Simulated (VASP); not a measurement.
LiFeN:

```
CELL_PARAMETERS angstrom
3.10060 0.00000 0.00000
-1.55030 2.68520 0.00000
0.00000 0.00000 4.14534
ATOMIC_POSITIONS crystal
Li 0.33333 0.66667 0.00000
Fe 0.66667 0.33333 0.50000
N 0.33333 0.66667 0.50000
```

Base run:

```yaml
Program: VASP 6.6.1
Functional: PBE
Potentials_or_basis: VASP PAW PBE potentials, release 64 (Li_sv, Fe, N)
Cutoff: 750 eV
k_mesh: 3 × 3 × 2, shifted
Occupations: gaussian, width 0.1 eV
Spin: collinear spin, ferromagnetic start
Starting_moments: "[0.0, 0.45, 0.0] μB"
```

Its results: band gap on the k mesh 0.16 eV (least direct gap 0.63 eV); pressure -0.9 GPa; net moment 0.00 μB per cell.

Task: The run is repeated on the same cell with these changes: k mesh from 3 × 3 × 2, shifted to 3 × 3 × 1, shifted. What comes out?

Result: Band gap on the k mesh zero (filled and empty bands overlap); pressure 5.3 GPa; net moment 0.00 μB per cell.

Caveats: some runs use coarse meshes; a shifted mesh leaves out Γ, where band edges can lie (at least some runs).

A k mesh can miss the band edges.

Of two timed runs behind this (PBE single point; inputs of 3 atoms), the shorter needed 2.3 min of wall time and the longer 3.5 min, on one MPI rank of Intel Xeon 8481C. Launch command: `mpirun -np 1 vasp_std > vasp.out`. The hosts were shared with other jobs, which can slow a run.
